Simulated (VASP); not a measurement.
# HfMo (Cmmm) in VASP: notebook

HfMo is run at these levels: PBE; tasks: single point, relaxation of cell and atoms.

Everything below comes from runs of VASP 6.6.1. Logs are shortened: lines on timing, memory, paths and dates and some standing lists are left out, and cuts for length are marked.

### 1 The cell of the first run

Symmetry: Cmmm, No. 65, orthorhombic system. Conventional cell: a = 3.365 Å, b = 4.902 Å, c = 4.459 Å, α = 90.00°, β = 90.00°, γ = 90.00°. Within 3.7 Å of Hf (site symmetry mmm) lie 8 Mo at 2.79 to 3.31 Å and 6 Hf at 2.97 to 3.36 Å. Mo (site symmetry mmm) has 8 Hf at 2.79 to 3.31 Å and 6 Mo at 2.97 to 3.36 Å within 3.7 Å.

### 2 Single point, PBE

INCAR reads:

```
SYSTEM = HfMo
PREC = Accurate ; ENCUT = 520
EDIFF = 1E-6 ; ISMEAR = -1
SIGMA = 0.05 ; LREAL = .False.
LASPH = .True. ; NELM = 100
ALGO = Fast ; ISIF = 2
LWAVE = .False. ; LCHARG = .False.
GGA = PE ; NBANDS = 19
```

KPOINTS reads:

```
Automatic mesh
0
Gamma
  10 10 6
  0 0 0
```

POSCAR reads:

```
HfMo
1.0
    1.6822937377     -2.4512396689      0.0000000000
    1.6822937377      2.4512396689      0.0000000000
    0.0000000000      0.0000000000      4.4593098518
Hf Mo
1 1
Direct
    0.0000000000      0.0000000000      0.0000000000
    0.5000000000      0.5000000000      0.5000000000
```

Potentials or basis: VASP PAW PBE potentials, release 64 (Hf_pv, Mo_sv).

Started as:

```console
> cat potpaw_PBE.64/Hf_pv/POTCAR potpaw_PBE.64/Mo_sv/POTCAR > POTCAR
> mpirun -np 1 vasp_std > vasp.out
```

OUTCAR:

```text
SYSTEM = HfMo
   PREC = Accurate
   ENCUT = 520
   EDIFF = 1E-6
   ISMEAR = -1
   LREAL = .False.
   LASPH = .True.
   NELM = 100
   ISIF = 2
   GGA = PE

 ion  position               nearest neighbor table
   1  0.000  0.000  0.000-   2 2.79   2 2.79   2 2.79   2 2.79   2 3.31   2 3.31   2 3.31   2 3.31

   2  0.500  0.500  0.500-   1 2.79   1 2.79   1 2.79   1 2.79   1 3.31   1 3.31   1 3.31   1 3.31

  LATTYP: Found a base centered orthorhombic cell.
 ALAT       =     3.3645874754
 B/A-ratio  =     1.4570818484
 C/A-ratio  =     1.3253660023

  Lattice vectors:

 A1 = (   1.6822937377,  -2.4512396689,   0.0000000000)
 A2 = (   1.6822937377,   2.4512396689,   0.0000000000)
 A3 = (   0.0000000000,   0.0000000000,   4.4593098518)

Analysis of symmetry for initial positions (statically):
=====================================================================
 Subroutine PRICEL returns:
 Original cell was already a primitive cell.

 Routine SETGRP: Setting up the symmetry group for a
 base centered orthorhombic supercell.

 Subroutine GETGRP returns: Found  8 space group operations
 (whereof  8 operations were pure point group operations)
 out of a pool of  8 trial point group operations.

The static configuration has the point symmetry D_2h.

Analysis of symmetry for dynamics (positions and initial velocities):
=====================================================================
 Subroutine PRICEL returns:
 Original cell was already a primitive cell.

 Routine SETGRP: Setting up the symmetry group for a
 base centered orthorhombic supercell.

 Subroutine GETGRP returns: Found  8 space group operations
 (whereof  8 operations were pure point group operations)
 out of a pool of  8 trial point group operations.

The dynamic configuration has the point symmetry D_2h.

 Subroutine INISYM returns: Found  8 space group operations
 (whereof  8 operations are pure point group operations),
 and found     1 'primitive' translations

----------------------------------------------------------------------------------------

                                     Primitive cell

  volume of cell :      36.7778

  direct lattice vectors                    reciprocal lattice vectors
     1.682293738 -2.451239669  0.000000000     0.297213256 -0.203978422  0.000000000
     1.682293738  2.451239669  0.000000000     0.297213256  0.203978422  0.000000000
     0.000000000  0.000000000  4.459309852     0.000000000  0.000000000  0.224249947

  length of vectors
     2.972993127  2.972993127  4.459309852     0.360475958  0.360475958  0.224249947

  position of ions in fractional coordinates (direct lattice)
     0.000000000  0.000000000  0.000000000
     0.500000000  0.500000000  0.500000000

  ion indices of the primitive-cell ions
   primitive index   ion index
                 1           1
                 2           2

----------------------------------------------------------------------------------------

 KPOINTS: Automatic mesh

Automatic generation of k-mesh.
 Grid dimensions read from file:
 generate k-points for:   10   10    6

 Generating k-lattice:

  Cartesian coordinates                     Fractional coordinates (reciprocal lattice)
     0.029721326 -0.020397842  0.000000000     0.100000000 -0.000000000  0.000000000
     0.029721326  0.020397842  0.000000000    -0.000000000  0.100000000  0.000000000
     0.000000000  0.000000000  0.037374991     0.000000000  0.000000000  0.166666667

  Length of vectors
     0.036047596  0.036047596  0.037374991

  Shift w.r.t. Gamma in fractional coordinates (k-lattice)
     0.000000000  0.000000000  0.000000000

 Subroutine IBZKPT returns following result:
 ===========================================

 Found    124 irreducible k-points:

 Following reciprocal coordinates:
            Coordinates               Weight
  0.000000  0.000000  0.000000      1.000000
  0.100000  0.000000  0.000000      4.000000
  0.200000  0.000000  0.000000      4.000000
  0.300000  0.000000  0.000000      4.000000
  0.400000  0.000000  0.000000      4.000000
  0.500000  0.000000  0.000000      2.000000
[... 16 lines left out ...]
  0.300000  0.300000  0.000000      2.000000
  0.400000  0.300000  0.000000      4.000000
 [... further k-points ...]
   k-points           NKPTS =    124   k-points in BZ     NKDIM =    124   number of bands    NBANDS=     19
   number of dos      NEDOS =    301   number of ions     NIONS =      2
   total plane-waves  NPLWV =  20736
   dimension x,y,z NGX =    24 NGY =   24 NGZ =   36
   dimension x,y,z NGXF=    48 NGYF=   48 NGZF=   72
   ions per type =               1   1
   NGX,Y,Z   is equivalent  to a cutoff of  13.42, 13.42, 13.42 a.u.
   NGXF,Y,Z  is equivalent  to a cutoff of  26.84, 26.84, 26.84 a.u.
 SYSTEM =  HfMo
   PREC   = accura    normal or accurate (medium, high low for compatibility)
   ISTART =      0    job   : 0-new  1-cont  2-samecut
   ICHARG =      2    charge: 1-file 2-atom 10-const
   ISPIN  =      1    spin polarized calculation?
   LNONCOLLINEAR =      F non collinear calculations
   LSORBIT =      F    spin-orbit coupling
   LASPH  =      T    aspherical Exc in radial PAW
   ENCUT  =  520.0 eV  38.22 Ry    6.18 a.u.   5.53  5.53  8.29*2*pi/ulx,y,z
   NELM   =    100;   NELMIN=  2; NELMDL= -5     # of ELM steps
   EDIFF  = 0.1E-05   stopping-criterion for ELM
   LREAL  =      F    real-space projection
   EDIFFG = 0.1E-04   stopping-criterion for IOM
   NSW    =      0    number of steps for IOM
   IBRION =     -1    ionic relax: 0-MD 1-quasi-New 2-CG
   NFREE  =      0    steps in history (QN), initial steepest desc. (CG)
   ISIF   =      2    stress and relaxation
   ISYM   =      2    0-nonsym 1-usesym 2-fastsym
   POTIM  = 0.5000    time-step for ionic-motion
   TEBEG  =    0.0;   TEEND  =   0.0 temperature during run
   PSTRESS=    0.0 pullay stress
   NELECT =      24.0000    total number of electrons
   NUPDOWN=      -1.0000    fix difference up-down
   EMIN   =  10.00;   EMAX   =-10.00  energy-range for DOS
   EFERMI =   0.00;   METHOD = LEGACY
   ISMEAR =    -1;   SIGMA  =   0.05  broadening in eV -4-tet -1-fermi 0-gaus
   EFERMI_NEDOS =   21; number of points for ismear=-14 and -15
   IALGO  =     68    algorithm
   IMIX   =      4    mixing-type and parameters
     AMIX     =   0.40;   BMIX     =  1.00
     AMIX_MAG =   1.60;   BMIX_MAG =  1.00
  volume/ion in A,a.u.               =      18.39       124.09
  Fermi-wavevector in a.u.,A,eV,Ry     =   1.419984  2.683381 27.434175  2.016355
  Thomas-Fermi vector in A             =   2.540947
   LORBIT       =      0    0 simple, 1 ext, 2 COOP (PROOUT), +10 PAW based schemes
   GGA     = PE    functional components
   LHFCALC =     F    Hartree Fock is set to
   AEXX    =    0.0000 exact exchange contribution
   IVDW    =     0    specifies the selected vdW correction
   LEPSILON=     F    determine dielectric tensor
   LRPA    =     F    only Hartree local field effects (RPA)
 non-spin polarized calculation
 RMM-DIIS sequential band-by-band and
  energy-cutoff  :      520.00
  volume of cell :       36.78
 maximum number of plane-waves:      1008
 NGX is ok and might be reduce to    24

 number of electron      23.9999999 magnetization

 Free energy of the ion-electron system (eV)
  ---------------------------------------------------
  ext. energy  EPLUGINS =         0.00000000
  ---------------------------------------------------
  free energy    TOTEN  =       -20.70345703 eV

  energy without entropy =      -20.68562266  energy(sigma->0) =      -20.69453984

 E-fermi :   7.8212     XC(G=0): -12.3314

 val. band max:        7.8170743753   @ k =   0.5000   0.5000   0.5000
 cond. band min:       7.8217214931   @ k =   0.1000   0.0000   0.3333
 fundamental gap:      0.0046471178
 Fermi energy:         7.8211966735

 k-point     1 :       0.0000    0.0000    0.0000
  band No.  band energies     occupation
      1     -52.4903      2.00000
      2     -26.6586      2.00000
      3     -26.3874      2.00000
      4     -26.3087      2.00000
      5     -21.9290      2.00000
      6     -21.7129      2.00000
[... 11 lines left out ...]
     18      13.2154      0.00000
     19      15.6640      0.00000

 k-point     2 :       0.1000    0.0000    0.0000
  band No.  band energies     occupation
      1     -52.4857      2.00000
      2     -26.6463      2.00000
      3     -26.4154      2.00000
      4     -26.3289      2.00000
      5     -21.9306      2.00000
      6     -21.7715      2.00000
[... 11 lines left out ...]
     18      13.2376      0.00000
     19      16.0377      0.00000

 k-point     3 :       0.2000    0.0000    0.0000
  band No.  band energies     occupation
      1     -52.4735      2.00000
      2     -26.6137      2.00000
      3     -26.5194      2.00000
      4     -26.3499      2.00000
      5     -21.9747      2.00000
      6     -21.9350      2.00000
[... 11 lines left out ...]
     18      13.0791      0.00000
     19      17.2159      0.00000

 k-point     4 :       0.3000    0.0000    0.0000
  band No.  band energies     occupation
      1     -52.4585      2.00000
      2     -26.6600      2.00000
      3     -26.5730      2.00000
      4     -26.3612      2.00000
      5     -22.2367      2.00000
      6     -21.9408      2.00000
[... 407 lines left out ...]
     18      15.3467      0.00000
     19      15.6187      0.00000

 k-point    23 :       0.3000    0.3000    0.0000
  band No.  band energies     occupation
      1     -52.4297      2.00000
      2     -26.6682      2.00000
      3     -26.6374      2.00000
      4     -26.5141      2.00000
      5     -22.2176      2.00000
      6     -22.2141      2.00000
[... 11 lines left out ...]
     18      13.6958      0.00000
     19      16.1210      0.00000

 k-point    24 :       0.4000    0.3000    0.0000
  band No.  band energies     occupation
      1     -52.4215      2.00000
      2     -26.7638      2.00000
      3     -26.6114      2.00000
      4     -26.5143      2.00000
      5     -22.3885      2.00000
      6     -22.1402      2.00000
[... 11 lines left out ...]
     18      13.8868      0.00000
     19      16.6424      0.00000

 [... further k-points ...]

------------------------ aborting loop because EDIFF is reached ----------------------------------------

  FORCE on cell =-STRESS in cart. coord.  units (eV):
  Direction    XX          YY          ZZ          XY          YZ          ZX
  --------------------------------------------------------------------------------------
  -------------------------------------------------------------------------------------
  Total       -0.0556751     -0.0321025     -0.1306884      0.0000000      0.0000000      0.0000000
  in kB       -2.4254165     -1.3985069     -5.6932787      0.0000000      0.0000000      0.0000000
  external PRESSURE =      -3.1724007 kB  Pullay stress =       0.0000000 kB

 VOLUME and BASIS-vectors are now :
 -----------------------------------------------------------------------------
  energy-cutoff  :      520.00
  volume of cell :       36.78
      direct lattice vectors                 reciprocal lattice vectors
     1.682293738 -2.451239669  0.000000000     0.297213256 -0.203978422  0.000000000
     1.682293738  2.451239669  0.000000000     0.297213256  0.203978422  0.000000000
     0.000000000  0.000000000  4.459309852     0.000000000  0.000000000  0.224249947

 POSITION                                       TOTAL-FORCE (eV/Angst)
 -----------------------------------------------------------------------------------
      0.00000      0.00000      0.00000         0.000000      0.000000      0.000000
      1.68229      0.00000      2.22965        -0.000000      0.000000      0.000000
 -----------------------------------------------------------------------------------
    total drift:                                0.000000      0.000000     -0.000000

  FREE ENERGIE OF THE ION-ELECTRON SYSTEM (eV)
  ---------------------------------------------------
  free  energy   TOTEN  =       -20.7034570316 eV

  energy  without entropy=      -20.6856226556  energy(sigma->0) =      -20.69453984
```

Run time: 1.9 min. Hardware: 1 thread of AMD EPYC 7R13, shared host; peak memory 0.22 GiB.

What came out:

* Free energy: -20.7035 eV
* Pressure: -0.3 GPa
* Band gap on the k mesh: zero (bands 12 and 13 overlap by 2.52 eV)

Stress tensor (GPa, compression positive):
```
-0.24  0.00  0.00
 0.00 -0.14  0.00
 0.00  0.00 -0.57
```

Caveat: spin-orbit coupling is left out, which moves the levels of the heavy elements.

[end of part 1 of 2]
